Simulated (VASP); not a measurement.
# ZnS: single point with PBEsol

ZnS:

```
CELL_PARAMETERS angstrom
3.27877 0.00000 0.00000
0.00000 3.27877 0.00000
0.00000 0.00000 3.27877
ATOMIC_POSITIONS crystal
S 0.00000 0.00000 0.00000
Zn 0.50000 0.50000 0.50000
```

| Item | Value |
| --- | --- |
| Program | VASP 6.6.1 |
| Task | single point |
| Functional | PBEsol |
| Potentials or basis | VASP PAW PBE potentials, release 64 (S, Zn) |
| Cutoff | 400 eV |
| k mesh | 10 × 10 × 10 |
| Occupations | gaussian, width 0.0101 eV |
| Spin | no spin polarisation |
| Dipole correction | no |
| k mesh for the DOS | 15 × 15 × 15 |
| Occupations for the DOS | tetrahedron |
| Further INCAR settings | ALGO = Normal; EDIFF = 1e-06 |

| Property | Result |
| --- | --- |
| Valence electrons inside the program's atomic spheres | S 3.59; Zn 10.49 |

Levels at points of the mesh, in eV from the Fermi level:
```tsv
k point	band 7	band 8	band 9	band 10	band 11	band 12
(0.00, 0.00, 0.00)	-1.09	-1.09	-1.09	-0.94	6.27	6.27
```

Wall time 27 s on 1 thread of AMD EPYC 7R43 64-Core Processor (Zen 3), with other jobs on the host, peak memory 0.13 GiB.
